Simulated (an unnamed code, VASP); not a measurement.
**ZnO in VASP and in the unnamed code**

The input INCAR:

```
SYSTEM = ZnO
  PREC = Accurate
  ENCUT = 520
  EDIFF = 1E-6
  ISMEAR = 0
  SIGMA = 0.05
  LREAL = .False.
  LASPH = .True.
  NELM = 120
  ALGO = Normal
  ISIF = 2
  LWAVE = .False.
  LCHARG = .False.
  LDIPOL = .True.
  IDIPOL = 3
  DIPOL = 0.5 0.5 0.377
  GGA = PE
  IVDW = 12
  NBANDS = 26
  GGA_COMPAT = .False.
  NELMDL = -8
```

Contents of KPOINTS:

```
regular mesh
0
Gamma
  9 9 1
  0 0 0
```

Contents of POSCAR:

```
ZnO
1.0
    3.2718507653      0.0000000000      0.0000000000
   -1.6359253827      2.8335058801      0.0000000000
    0.0000000000      0.0000000000     17.5000000000
Zn O
2 2
Direct
    0.3333333333      0.6666666667      0.2571428571
    0.3333333333      0.8333333333      0.4971428571
    0.6666666667      0.3333333333      0.2571428571
    0.0000000000      1.1666666667      0.4971428571
```

Input for the unnamed code:

```yaml
crystal:
  lattice:
    - [3.2718507653, 0.0, 0.0]
    - [-1.6359253827, 2.8335058801, 0.0]
    - [0.0, 0.0, 17.5]
  atoms:
    - { symbol: Zn, position: [0.3333333333, 0.6666666667, 0.2571428571] }
    - { symbol: O, position: [0.6666666667, 0.3333333333, 0.2571428571] }
    - { symbol: Zn, position: [0.3333333333, 0.8333333333, 0.4971428571] }
    - { symbol: O, position: [0.0, 1.1666666667, 0.4971428571] }
basis:
  ecutwfc: 420
kpoints:
  mp_grid: { grid: [9, 9, 1] }
hamiltonian:
  xc: pbe
  pseudopotentials: { kind: paw, paw: { folder: soft_1 } }
  dispersion: d3bj
scf:
  occupations: { method: gaussian, width: 0.05 }
output:
  forces: true
  eigenvalues: true
efield:
  axis: 3
  dipole_correction: true
  ramp_width: 0.04
```

Alike in both runs: task single point; functional PBE; dispersion D3(BJ); k mesh 9 × 9 × 1; occupations gaussian, width 0.05 eV; no spin polarisation.

|  | VASP | unnamed code |
| --- | --- | --- |
| version | VASP 6.6.1 | unnamed code |
| potentials or method | VASP PAW PBE potentials, release 64 (Zn, O), cutoff 520 eV | scalar-relativistic, plane waves, PAW |
| valence electrons in the cell | 36 | 36 |

The unnamed code gave:

```
gap on the k mesh at the Fermi level (eV) : 1.34
least direct gap on the mesh (eV)         : 1.34
rms of the force components (eV/Å)        : 0.027
```

**Question.** What did VASP give for the same quantities?

**Answer.** gap on the k mesh at the Fermi level (eV): 1.35; least direct gap on the mesh (eV): 1.35; rms of the force components (eV/Å): 0.027.

Time and hardware:

- unnamed code: 8.8 s of wall time on 1 thread of an Intel Xeon 6975P-C (Granite Rapids), started by `dft run input.yaml --threads 1 --pin off --max-ram 3072MiB --backend cpu --events-out ev --progress --plain --runs-dir out`.

Each time is that of a single run on a shared host, so it is rough. A run may also have computed things that aren't shown. The unnamed code was a development build. These times show the scale of the cost.
